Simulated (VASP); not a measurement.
# ScAlN2 (R-3m) in VASP: single point with PBE

Aim: the single point of ScAlN2 with PBE.

Everything below comes from runs of VASP 6.6.1. Logs are shortened: lines on timing, memory, paths and dates and some standing lists are left out, and cuts for length are marked.

**1. The cell of the first run**

It takes space group R-3m (No. 166, trigonal). Conventional cell: a = 3.037 Å, b = 3.037 Å, c = 14.746 Å, α = 90.00°, β = 90.00°, γ = 120.00°. Within 2.9 Å of Sc (site symmetry -3m) lie 6 N at 2.20 Å. Within 2.8 Å of Al (site symmetry -3m) lie 6 N at 2.09 Å. N (site symmetry 3m) has 3 Al at 2.09 Å and 3 Sc at 2.20 Å and 3 N at 2.86 Å within 2.9 Å.

**2. Single point, PBE**

Contents of INCAR:

```
PREC = Accurate
ENCUT = 600
EDIFF = 1E-6
ISMEAR = 0
SIGMA = 0.01
LREAL = F
LASPH = T
NELM = 120
ALGO = Normal
ISIF = 2
LWAVE = F
LCHARG = F
GGA = PE
NBANDS = 20
GGA_COMPAT = F
```

Contents of KPOINTS:

```
Automatic mesh
0
Gamma
  8 8 8
```

Contents of POSCAR:

```
ScAlN2
1.0
    1.5184655395      0.8766864880      4.9153868006
   -1.5184655395      0.8766864880      4.9153868006
    0.0000000000     -1.7533729760      4.9153868006
Sc Al N
1 1 2
Direct
    1.0000000000      0.0000000000      0.0000000000
    0.5000000000      0.5000000000      0.5000000000
    0.2433103317      0.2433103317      0.2433103317
    0.7566896683      0.7566896683      0.7566896683
```

Potentials or basis: VASP PAW PBE potentials, release 64 (Sc_sv, Al, N).

Started as:

```sh
> cat potpaw_PBE.64/Sc_sv/POTCAR potpaw_PBE.64/Al/POTCAR potpaw_PBE.64/N/POTCAR > POTCAR
> mpirun -np 1 vasp_std > vasp.out
```

OUTCAR:

```text
PREC = Accurate
   ENCUT = 600
   EDIFF = 1E-6
   ISMEAR = 0
   LREAL = F
   LASPH = T
   NELM = 120
   ISIF = 2
   GGA = PE

 ion  position               nearest neighbor table
   1  0.000  0.000  0.000-   4 2.20   4 2.20   3 2.20   3 2.20   4 2.20   3 2.20   2 3.02   2 3.02
                             2 3.02   2 3.02   2 3.02   2 3.02
   2  0.500  0.500  0.500-   3 2.09   3 2.09   4 2.09   4 2.09   3 2.09   4 2.09   1 3.02   1 3.02
                             1 3.02   1 3.02   1 3.02   1 3.02
   3  0.243  0.243  0.243-   2 2.09   2 2.09   2 2.09   1 2.20   1 2.20   1 2.20
   4  0.757  0.757  0.757-   2 2.09   2 2.09   2 2.09   1 2.20   1 2.20   1 2.20

  LATTYP: Found a trigonal (rhomboedric) cell.
 ALAT       =     5.2187492939
 COS(alpha) =     0.8306804879

  Lattice vectors:

 A1 = (   1.5184655395,   0.8766864880,   4.9153868006)
 A2 = (  -1.5184655395,   0.8766864880,   4.9153868006)
 A3 = (   0.0000000000,  -1.7533729760,   4.9153868006)

Analysis of symmetry for initial positions (statically):
=====================================================================
 Subroutine PRICEL returns:
 Original cell was already a primitive cell.

 Routine SETGRP: Setting up the symmetry group for a
 trigonal (rhombohedral) supercell.

 Subroutine GETGRP returns: Found 12 space group operations
 (whereof 12 operations were pure point group operations)
 out of a pool of 12 trial point group operations.

The static configuration has the point symmetry D_3d.

Analysis of symmetry for dynamics (positions and initial velocities):
=====================================================================
 Subroutine PRICEL returns:
 Original cell was already a primitive cell.

 Routine SETGRP: Setting up the symmetry group for a
 trigonal (rhombohedral) supercell.

 Subroutine GETGRP returns: Found 12 space group operations
 (whereof 12 operations were pure point group operations)
 out of a pool of 12 trial point group operations.

The dynamic configuration has the point symmetry D_3d.

 Subroutine INISYM returns: Found 12 space group operations
 (whereof 12 operations are pure point group operations),
 and found     1 'primitive' translations

----------------------------------------------------------------------------------------

                                     Primitive cell

  volume of cell :      39.2607

  direct lattice vectors                    reciprocal lattice vectors
     1.518465539  0.876686488  4.915386801     0.329279781  0.190109770  0.067814263
    -1.518465539  0.876686488  4.915386801    -0.329279781  0.190109770  0.067814263
     0.000000000 -1.753372976  4.915386801     0.000000000 -0.380219540  0.067814263

  length of vectors
     5.218749294  5.218749294  5.218749294     0.386219721  0.386219721  0.386219721

  position of ions in fractional coordinates (direct lattice)
     0.000000000  0.000000000  0.000000000
     0.500000000  0.500000000  0.500000000
     0.243310332  0.243310332  0.243310332
     0.756689668  0.756689668  0.756689668

  ion indices of the primitive-cell ions
   primitive index   ion index
                 1           1
                 2           2
                 3           3
                 4           4

----------------------------------------------------------------------------------------

 KPOINTS: Automatic mesh

Automatic generation of k-mesh.
 Grid dimensions read from file:
 generate k-points for:    8    8    8

 Generating k-lattice:

  Cartesian coordinates                     Fractional coordinates (reciprocal lattice)
     0.041159973  0.023763721  0.008476783     0.125000000  0.000000000  0.000000000
    -0.041159973  0.023763721  0.008476783     0.000000000  0.125000000  0.000000000
     0.000000000 -0.047527443  0.008476783     0.000000000  0.000000000  0.125000000

  Length of vectors
     0.048277465  0.048277465  0.048277465

  Shift w.r.t. Gamma in fractional coordinates (k-lattice)
     0.000000000  0.000000000  0.000000000

 Subroutine IBZKPT returns following result:
 ===========================================

 Found     65 irreducible k-points:

 Following reciprocal coordinates:
            Coordinates               Weight
  0.000000  0.000000  0.000000      1.000000
  0.125000 -0.000000  0.000000      6.000000
  0.250000 -0.000000  0.000000      6.000000
  0.375000 -0.000000  0.000000      6.000000
  0.500000 -0.000000  0.000000      3.000000
  0.125000  0.125000  0.000000      6.000000
[... 16 lines left out ...]
  0.250000  0.125000  0.125000      6.000000
  0.375000  0.125000  0.125000      6.000000
 [... further k-points ...]
   k-points           NKPTS =     65   k-points in BZ     NKDIM =     65   number of bands    NBANDS=     20
   number of dos      NEDOS =    301   number of ions     NIONS =      4
   total plane-waves  NPLWV =  74088
   dimension x,y,z NGX =    42 NGY =   42 NGZ =   42
   dimension x,y,z NGXF=    84 NGYF=   84 NGZF=   84
   ions per type =               1   1   2
   NGX,Y,Z   is equivalent  to a cutoff of  13.38, 13.38, 13.38 a.u.
   NGXF,Y,Z  is equivalent  to a cutoff of  26.76, 26.76, 26.76 a.u.
 SYSTEM =  unknown system
   PREC   = accura    normal or accurate (medium, high low for compatibility)
   ISTART =      0    job   : 0-new  1-cont  2-samecut
   ICHARG =      2    charge: 1-file 2-atom 10-const
   ISPIN  =      1    spin polarized calculation?
   LNONCOLLINEAR =      F non collinear calculations
   LSORBIT =      F    spin-orbit coupling
   LASPH  =      T    aspherical Exc in radial PAW
   ENCUT  =  600.0 eV  44.10 Ry    6.64 a.u.  10.42 10.42 10.42*2*pi/ulx,y,z
   NELM   =    120;   NELMIN=  2; NELMDL= -5     # of ELM steps
   EDIFF  = 0.1E-05   stopping-criterion for ELM
   LREAL  =      F    real-space projection
   EDIFFG = 0.1E-04   stopping-criterion for IOM
   NSW    =      0    number of steps for IOM
   IBRION =     -1    ionic relax: 0-MD 1-quasi-New 2-CG
   NFREE  =      0    steps in history (QN), initial steepest desc. (CG)
   ISIF   =      2    stress and relaxation
   ISYM   =      2    0-nonsym 1-usesym 2-fastsym
   POTIM  = 0.5000    time-step for ionic-motion
   TEBEG  =    0.0;   TEEND  =   0.0 temperature during run
   PSTRESS=    0.0 pullay stress
   NELECT =      24.0000    total number of electrons
   NUPDOWN=      -1.0000    fix difference up-down
   EMIN   =  10.00;   EMAX   =-10.00  energy-range for DOS
   EFERMI =   0.00;   METHOD = LEGACY
   ISMEAR =     0;   SIGMA  =   0.01  broadening in eV -4-tet -1-fermi 0-gaus
   EFERMI_NEDOS =   21; number of points for ismear=-14 and -15
   IALGO  =     38    algorithm
   IMIX   =      4    mixing-type and parameters
     AMIX     =   0.40;   BMIX     =  1.00
     AMIX_MAG =   1.60;   BMIX_MAG =  1.00
  volume/ion in A,a.u.               =       9.82        66.24
  Fermi-wavevector in a.u.,A,eV,Ry     =   1.389395  2.625577 26.264951  1.930419
  Thomas-Fermi vector in A             =   2.513430
   LORBIT       =      0    0 simple, 1 ext, 2 COOP (PROOUT), +10 PAW based schemes
   GGA     = PE    functional components
   LHFCALC =     F    Hartree Fock is set to
   AEXX    =    0.0000 exact exchange contribution
   IVDW    =     0    specifies the selected vdW correction
   LEPSILON=     F    determine dielectric tensor
   LRPA    =     F    only Hartree local field effects (RPA)
 non-spin polarized calculation
 Gauss-broadening in eV      SIGMA  =   0.01
  energy-cutoff  :      600.00
  volume of cell :       39.26
 maximum number of plane-waves:      1327
 NGX is ok and might be reduce to    42
   NGX = 21   NGY = 21   NGZ = 21

 number of electron      24.0000000 magnetization

 Free energy of the ion-electron system (eV)
  ---------------------------------------------------
  ext. energy  EPLUGINS =         0.00000000
  ---------------------------------------------------
  free energy    TOTEN  =       -32.58474441 eV

  energy without entropy =      -32.58474441  energy(sigma->0) =      -32.58474441

 E-fermi :   7.8694     XC(G=0): -12.1028

 val. band max:        7.7001658535   @ k =   0.0000   0.0000   0.0000
 cond. band min:       8.4387891394   @ k =   0.5000   0.5000   0.0000
 fundamental gap:      0.7386232859
 Fermi energy:         7.8693510277

 k-point     1 :       0.0000    0.0000    0.0000
  band No.  band energies     occupation
      1     -40.6521      2.00000
      2     -19.4843      2.00000
      3     -18.9996      2.00000
      4     -18.9996      2.00000
      5      -8.2357      2.00000
      6      -5.3108      2.00000
[... 12 lines left out ...]
     19      13.4736      0.00000
     20      18.9876      0.00000

 k-point     2 :       0.1250   -0.0000    0.0000
  band No.  band energies     occupation
      1     -40.6363      2.00000
      2     -19.4552      2.00000
      3     -19.1162      2.00000
      4     -19.0228      2.00000
      5      -7.9720      2.00000
      6      -5.3232      2.00000
[... 12 lines left out ...]
     19      14.8473      0.00000
     20      18.1483      0.00000

 k-point     3 :       0.2500   -0.0000    0.0000
  band No.  band energies     occupation
      1     -40.5980      2.00000
      2     -19.3982      2.00000
      3     -19.3730      2.00000
      4     -19.0782      2.00000
      5      -7.2854      2.00000
      6      -5.3163      2.00000
[... 12 lines left out ...]
     19      16.2190      0.00000
     20      17.8528      0.00000

 k-point     4 :       0.3750   -0.0000    0.0000
  band No.  band energies     occupation
      1     -40.5593      2.00000
      2     -19.6470      2.00000
      3     -19.3099      2.00000
      4     -19.1330      2.00000
      5      -6.5147      2.00000
      6      -5.2179      2.00000
[... 12 lines left out ...]
     19      17.0881      0.00000
     20      17.6898      0.00000

 k-point     5 :       0.5000   -0.0000    0.0000
  band No.  band energies     occupation
      1     -40.5432      2.00000
      2     -19.7506      2.00000
      3     -19.2794      2.00000
      4     -19.1555      2.00000
      5      -6.1847      2.00000
      6      -5.1058      2.00000
[... 12 lines left out ...]
     19      17.0175      0.00000
     20      17.8736      0.00000

 k-point     6 :       0.1250    0.1250    0.0000
  band No.  band energies     occupation
      1     -40.6363      2.00000
      2     -19.4560      2.00000
      3     -19.1161      2.00000
      4     -19.0228      2.00000
      5      -7.9454      2.00000
      6      -5.3699      2.00000
[... 12 lines left out ...]
     19      14.9118      0.00000
     20      18.0341      0.00000

 k-point     7 :       0.2500    0.1250   -0.0000
  band No.  band energies     occupation
      1     -40.6092      2.00000
      2     -19.4064      2.00000
      3     -19.2962      2.00000
      4     -19.0754      2.00000
      5      -7.4492      2.00000
      6      -5.3922      2.00000
[... 12 lines left out ...]
     19      16.2051      0.00000
     20      17.4627      0.00000
[... 277 lines left out ...]
 k-point    20 :      -0.3750    0.3750    0.0000
  band No.  band energies     occupation
      1     -40.5319      2.00000
      2     -19.6085      2.00000
      3     -19.4008      2.00000
      4     -19.2611      2.00000
      5      -5.5148      2.00000
      6      -5.4800      2.00000
[... 12 lines left out ...]
     19      17.4274      0.00000
     20      18.6963      0.00000

 k-point    21 :       0.5000    0.5000    0.0000
  band No.  band energies     occupation
      1     -40.5432      2.00000
      2     -19.7500      2.00000
      3     -19.2818      2.00000
      4     -19.1558      2.00000
      5      -5.7048      2.00000
      6      -5.6117      2.00000
[... 12 lines left out ...]
     19      15.2642      0.00000
     20      18.8791      0.00000

 k-point    22 :       0.1250    0.1250    0.1250
  band No.  band energies     occupation
      1     -40.6520      2.00000
      2     -19.4868      2.00000
      3     -18.9996      2.00000
      4     -18.9996      2.00000
      5      -8.1589      2.00000
      6      -5.4507      2.00000
[... 12 lines left out ...]
     19      13.6148      0.00000
     20      19.1626      0.00000

 k-point    23 :       0.2500    0.1250    0.1250
  band No.  band energies     occupation
      1     -40.6363      2.00000
      2     -19.4587      2.00000
      3     -19.1161      2.00000
      4     -19.0228      2.00000
      5      -7.8620      2.00000
      6      -5.5016      2.00000
[... 12 lines left out ...]
     19      14.9939      0.00000
     20      18.4673      0.00000

 k-point    24 :       0.3750    0.1250    0.1250
  band No.  band energies     occupation
      1     -40.5979      2.00000
      2     -19.3987      2.00000
      3     -19.3755      2.00000
      4     -19.0783      2.00000
      5      -7.2107      2.00000
      6      -5.3932      2.00000
[... 12 lines left out ...]
     19      16.6551      0.00000
     20      18.0279      0.00000

 [... further k-points ...]

------------------------ aborting loop because EDIFF is reached ----------------------------------------

  FORCE on cell =-STRESS in cart. coord.  units (eV):
  Direction    XX          YY          ZZ          XY          YZ          ZX
  --------------------------------------------------------------------------------------
  -------------------------------------------------------------------------------------
  Total        1.0643200      1.0643200      0.9134720      0.0000000     -0.0000000      0.0000000
  in kB       43.4334761     43.4334761     37.2775726      0.0000000     -0.0000000      0.0000000
  external PRESSURE =      41.3815083 kB  Pullay stress =       0.0000000 kB

 VOLUME and BASIS-vectors are now :
 -----------------------------------------------------------------------------
  energy-cutoff  :      600.00
  volume of cell :       39.26
      direct lattice vectors                 reciprocal lattice vectors
     1.518465539  0.876686488  4.915386801     0.329279781  0.190109770  0.067814263
    -1.518465539  0.876686488  4.915386801    -0.329279781  0.190109770  0.067814263
     0.000000000 -1.753372976  4.915386801     0.000000000 -0.380219540  0.067814263

 POSITION                                       TOTAL-FORCE (eV/Angst)
 -----------------------------------------------------------------------------------
      0.00000      0.00000      0.00000        -0.000000      0.000000      0.000000
      0.00000      0.00000      7.37308         0.000000     -0.000000      0.000000
      0.00000      0.00000      3.58789        -0.000000     -0.000000     -0.022856
      0.00000      0.00000     11.15827        -0.000000     -0.000000      0.022856
 -----------------------------------------------------------------------------------
    total drift:                                0.000000      0.000000     -0.000000

  FREE ENERGIE OF THE ION-ELECTRON SYSTEM (eV)
  ---------------------------------------------------
  free  energy   TOTEN  =       -32.5847444105 eV

  energy  without entropy=      -32.5847444105  energy(sigma->0) =      -32.58474441
```

Wall time 4.4 min (1 thread of Intel Xeon (Emerald Rapids), shared host); peak memory 0.29 GiB.

Results:

| Item | Value |
| --- | --- |
| Free energy | -32.5847 eV |
| Pressure | 4.1 GPa |
| Largest force | 0.023 eV/Å |
| Band gap on the k mesh | 0.74 eV (least direct gap 2.58 eV) |

Forces in eV/Å, atoms in the order of the input:
```
Sc   0.000  0.000  0.000
Al   0.000  0.000  0.000
N    0.000  0.000 -0.023
N    0.000  0.000  0.023
```

Stress tensor (GPa, compression positive):
```
4.34 0.00 0.00
0.00 4.34 0.00
0.00 0.00 3.73
```

Caveat: the cell stands under pressure; semilocal functionals underestimate gaps, and a narrow one can read as zero. A k mesh can miss the band edges.
